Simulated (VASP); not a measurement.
Wanted: the native input for a VASP 6.6.1 run.

| Quantity | Value |
| --- | --- |
| Task | electric field gradients |
| Functional | PBE |
| Potentials or basis | VASP PAW PBE potentials, release 64 (Fe) |
| Cutoff | 520 eV |
| k mesh | 18 × 18 × 18 |
| Occupations | fermi-dirac, width 0.03 eV |
| Spin | collinear spin, ferromagnetic start |
| Starting moments | [3.0] μB |
| Dipole correction | no |
| Further INCAR settings | ALGO = Normal; EDIFF = 1e-08; NBANDS = 14 |

The structure of Fe lies in POSCAR:

```
Fe
1.0
   -1.4625943575      1.4625943575      1.4625943575
    1.4625943575     -1.4625943575      1.4625943575
    1.4625943575      1.4625943575     -1.4625943575
Fe
1
Direct
    0.0000000000      0.0000000000      0.0000000000
```

One way to write it, as run:

INCAR

```
ALGO = Normal ; EDIFF = 1E-8
ENCUT = 520 ; GGA = PE
GGA_COMPAT = False ; ISIF = 2
ISMEAR = -1 ; ISPIN = 2
LASPH = True ; LCHARG = False
LEFG = True ; LMAXMIX = 4
LORBIT = 11 ; LREAL = False
LWAVE = False ; MAGMOM = 3
NBANDS = 14 ; NELM = 200
PREC = Accurate ; SIGMA = 0.03
```

KPOINTS

```
k-points
0
Gamma
  18 18 18
```

Potentials or basis: VASP PAW PBE potentials, release 64 (Fe).

Launch:

```sh
$ cat potpaw_PBE.64/Fe/POTCAR > POTCAR
$ mpirun -np 1 vasp_std > vasp.out
```

It gave:

```json
{
  "Pressure": "-13.2 GPa",
  "Net moment": "2.41 μB per cell",
  "Site moments": "Fe +2.42 μB",
  "Largest electric field gradient by atom": "under 0.05 V/Å² on every atom",
  "Valence electrons inside the program's atomic spheres": "Fe 7.09"
}
```

Caveat: the cell stands under tension.

Wall time 57 s on 1 thread of Intel(R) Xeon(R) Processor (Emerald Rapids), on a shared host, peak memory 0.17 GiB.
